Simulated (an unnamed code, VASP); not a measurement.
# La3N: VASP beside the unnamed code

File INCAR:

```
SYSTEM = La3N
ALGO = Normal
EDIFF = 1E-7
ENCUT = 520
GGA = PE
ISIF = 2
ISMEAR = 0
LASPH = .True.
LCHARG = .False.
LREAL = .False.
LWAVE = .False.
NBANDS = 27
NELM = 60
PREC = Accurate
SIGMA = 0.1
```

Contents of KPOINTS:

```
k-points
0
Gamma
  4 4 2
  0 0 0
```

The input POSCAR:

```
La3N
1.0
    4.0460271100      0.0000000000      0.0000000000
    0.0000000000      4.0460271100      0.0000000000
    0.0000000000      0.0000000000      7.7683345300
La N
3 1
Direct
    0.5000000000      0.0000000000      0.1284588100
    0.0000000000      0.5000000000      0.1284588100
    0.5000000000      0.5000000000      0.5286617900
    0.5000000000      0.5000000000      0.0437852700
```

Input for the unnamed code:

```yaml
crystal:
  lattice:
    - [4.04602711, 0.0, 0.0]
    - [0.0, 4.04602711, 0.0]
    - [0.0, 0.0, 7.76833453]
  atoms:
    - { symbol: La, position: [0.5, 0.0, 0.12845881] }
    - { symbol: La, position: [0.0, 0.5, 0.12845881] }
    - { symbol: La, position: [0.5, 0.5, 0.52866179] }
    - { symbol: "N", position: [0.5, 0.5, 0.04378527] }
basis:
  ecutwfc: 420
kpoints:
  mp_grid: { grid: [4, 4, 2] }
hamiltonian:
  xc: pbe
scf:
  occupations: { method: gaussian, width: 0.1 }
  lower_state_search: "off"
output:
  forces: true
  stress: true
  eigenvalues: true
```

Alike in both runs: task single point; functional PBE; k mesh 4 × 4 × 2; occupations gaussian, width 0.1 eV; no spin polarisation.

|  | VASP | unnamed code |
| --- | --- | --- |
| version | VASP 6.6.1 | unnamed code |
| potentials or method | VASP PAW PBE potentials, release 64 (La, N) | scalar-relativistic, plane waves, PAW |
| plane-wave cutoff (eV) | 520 | 420 |
| valence electrons in the cell | 38 | 38 |

```csv
,VASP,unnamed code,unnamed code less VASP
gap on the k mesh at the Fermi level (eV),none,none,-
pressure (GPa),18.8,18.8,-0.01
"traceless stress, the component that is largest in VASP (GPa)",-15.77,-15.74,+0.027
rms of the force components (eV/Å),1.347,1.349,+0.0019
```

Atom by atom the forces differ by 0.004 eV/Å (rms over components). A gap of «none» marks a metal or a gap that the smearing closes.

The k mesh is coarse, so the values compare programs but aren't converged. Neither program's run includes spin-orbit coupling.

Time and hardware:

|  | VASP | unnamed code |
| --- | --- | --- |
| wall time | not given | 3.4 s |
| run on | 1 core | 1 thread |
| processor | AMD EPYC 9R45 (Zen 5) | Arm Neoverse V2 |
| launch command | `mpirun -np 1 vasp_std > vasp.out` | `dft run input.yaml --threads 1 --pin off --max-ram 2560MiB --backend cpu --events-out ev --progress --plain --runs-dir out` |

Each time is that of a single run on a host shared with other jobs, which can slow it. A time includes anything else that the run computed. The unnamed code was a development build.
